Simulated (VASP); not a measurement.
Set up this calculation in VASP 6.6.1, as the native input.

| Quantity | Value |
| --- | --- |
| Task | single point |
| Functional | PBE |
| Potentials or basis | VASP PAW PBE potentials, release 64 (W_sv, Se) |
| Cutoff | 520 eV |
| k mesh | 12 × 12 × 1 |
| Occupations | fermi-dirac, width 0.02 eV |
| Spin | no spin polarisation |
| Dipole correction | yes |
| Further INCAR settings | ALGO = Normal; EDIFF = 1e-06; NBANDS = 20 |

The structure of WSe2 lies in POSCAR:

```
WSe2
1.0
    3.2647059310      0.0000000000      0.0000000000
   -1.6323529655      2.8273182722      0.0000000000
    0.0000000000      0.0000000000     31.2377754424
W Se
1 2
Direct
    0.3333333333      0.6666666667      0.2881127056
    0.6666666667      0.3333333333      0.3418586423
    0.6666666667      0.3333333333      0.2343667689
```

This cell differs from its parent crystal: strain -1.5%.

One way to write it, as run:

INCAR

```
SYSTEM = WSe2
  PREC = Accurate
  ENCUT = 520
  EDIFF = 1E-6
  ISMEAR = -1
  SIGMA = 0.02
  LREAL = .FALSE.
  LASPH = .TRUE.
  NELM = 100
  ALGO = Normal
  ISIF = 2
  LWAVE = .FALSE.
  LCHARG = .TRUE.
  LDIPOL = .TRUE.
  IDIPOL = 3
  DIPOL = 0.5 0.5 0.288
  GGA = PE
  LELF = .TRUE.
  LVHAR = .TRUE.
  LVACPOTAV = .TRUE.
  NBANDS = 20
```

KPOINTS

```
Automatic mesh
0
G
  12 12 1
  0 0 0
```

Potentials or basis: VASP PAW PBE potentials, release 64 (W_sv, Se).

Run with:

```bash
$ cat potpaw_PBE.64/W_sv/POTCAR potpaw_PBE.64/Se/POTCAR > POTCAR
$ mpirun -np 1 vasp_std > vasp.out
```

Results of the run:

```json
{
  "Largest force": "0.406 eV/Å",
  "Band gap on the k mesh": "1.67 eV (least direct gap 1.73 eV)"
}
```

Caveat: the cell differs from its parent crystal (strain -1.5%); spin-orbit coupling is left out, which moves the levels of the heavy elements.

Wall time 2.1 min on 1 thread of Intel(R) Xeon(R) 6975P-C (Granite Rapids), with other jobs on the host, peak memory 0.41 GiB.
